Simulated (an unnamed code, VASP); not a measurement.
## CdO in VASP and in the unnamed code

```
Cd O
1.0
     0.00000    2.35300    2.35300
     2.35300    0.00000    2.35300
     2.35300    2.35300    0.00000
Cd O
1 1
Cartesian
  0.0000 0.0000 0.0000
  2.3530 2.3530 2.3530
```

Alike in both runs: task single point; functional HSE06; k mesh 4 × 4 × 4; occupations fermi-dirac, width 0.02 eV; no spin polarisation.

|  | VASP | unnamed code |
| --- | --- | --- |
| version | VASP 6.6.1 | unnamed code |
| potentials or method | VASP PAW PBE potentials, release 64 (Cd_sv_GW, O) | plane waves, PAW |
| plane-wave cutoff (eV) | 520 | 420 |
| valence electrons in the cell | 26 | 26 |

```csv
,VASP,unnamed code,unnamed code less VASP
gap on the k mesh at the Fermi level (eV),0.92,0.92,+0.001
```

The unnamed code's warnings: stress exchange threshold loose, stress scf threshold loose.

The k mesh is coarse, so the values compare programs but aren't converged.

Cost of the runs:

|  | VASP | unnamed code |
| --- | --- | --- |
| wall time | not given | 2.7 s |
| run on | 1 core | 4 threads |
| processor | Intel Xeon Platinum 8259CL (Skylake/Cascade Lake) | Arm Neoverse V1 |
| launch command | `mpirun -np 1 vasp_std > vasp.out` | `dft run input.yaml --threads 4 --pin off --max-ram 3686MiB --backend cpu --events-out ev --progress --plain --runs-dir out` |

Each time is that of a single run on a host shared with other jobs, which can slow it. A run may also have computed things that aren't shown. The unnamed code was a development build.
